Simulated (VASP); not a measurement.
Runs of VASP 6.6.1 on Gd. Symmetry: Fm-3m, No. 225, cubic system. The conventional cell has a = 5.172 Å, b = 5.172 Å, c = 5.172 Å, α = 90.00°, β = 90.00°, γ = 90.00°. Within 4.8 Å of Gd (site symmetry m-3m) lie 12 Gd at 3.66 Å. This isn't the form of Gd at room conditions, which is hcp.

| fixed moment (μB) | pressure (GPa) | moment (μB) |
| --- | --- | --- |
| 0.0 | -0.2 | 0.00 |
| 8.65 | 1.1 | 8.65 |
| 6.01 | (a) | 6.01 |
| - | -1.2 | (b) |

Alike in all rows: task single point; level PBE; potentials or basis VASP PAW PBE potentials, release 64 (Gd); spin collinear, ferromagnetic start; cell as given; k mesh 11 × 11 × 11; cutoff (eV) 520; smearing fermi-dirac 0.05 eV.

Task: Estimate the missing entries.

Result: (a) 0.0; (b) 7.53.

Caveats: the total moment is fixed, so each spin has its own Fermi level and the state may be an excited one (at least some runs); the total moment is fixed, so each spin has its own Fermi level (at least some runs).

Cost: 4 timed runs behind this (PBE single point) needed 68 to 86 s of wall time each, on one MPI rank of AMD EPYC 9R45 (Zen 5). Launch command: `mpirun -np 1 vasp_std > vasp.out`. The hosts were shared, so the times are rough.
